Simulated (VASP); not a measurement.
A run of VASP 6.6.1 is set up as follows.

File INCAR:

```
  ALGO = Normal
  EDIFF = 1E-6
  ENCUT = 500
  GGA = PE
  GGA_COMPAT = False
  ISIF = 2
  ISMEAR = 0
  LASPH = True
  LCHARG = False
  LREAL = False
  LWAVE = False
  NBANDS = 20
  NELM = 120
  PREC = Accurate
  SIGMA = 0.1
```

KPOINTS

```
k-points
0
Gamma
  6 6 6
```

The input POSCAR:

```
B3Rh
1.0
    0.0000000000      2.6079864300      2.6079864300
    2.6079864300      0.0000000000      2.6079864300
    2.6079864300      2.6079864300      0.0000000000
B Rh
3 1
Direct
    0.2500000000      0.2500000000      0.2500000000
    0.7500000000      0.7500000000      0.7500000000
    0.5000000000      0.5000000000      0.5000000000
    0.0000000000      0.0000000000      0.0000000000
```

Potentials or basis: VASP PAW PBE potentials, release 64 (B, Rh_pv).

Command:

```sh
$ cat potpaw_PBE.64/B/POTCAR potpaw_PBE.64/Rh_pv/POTCAR > POTCAR
$ mpirun -np 1 vasp_std > vasp.out
```

(1) Estimate the pressure.

(2) Predict the band gap on the k mesh.

Answers

(1) -8.8 GPa.

(2) zero (bands 12 and 13 overlap by 1.61 eV).

Caveat: the cell stands under tension.

Time and hardware: the PBE single point behind this (4 atoms in its input) took 18 s of wall time on one MPI rank of Intel Xeon 8481C. The host was shared with other jobs.
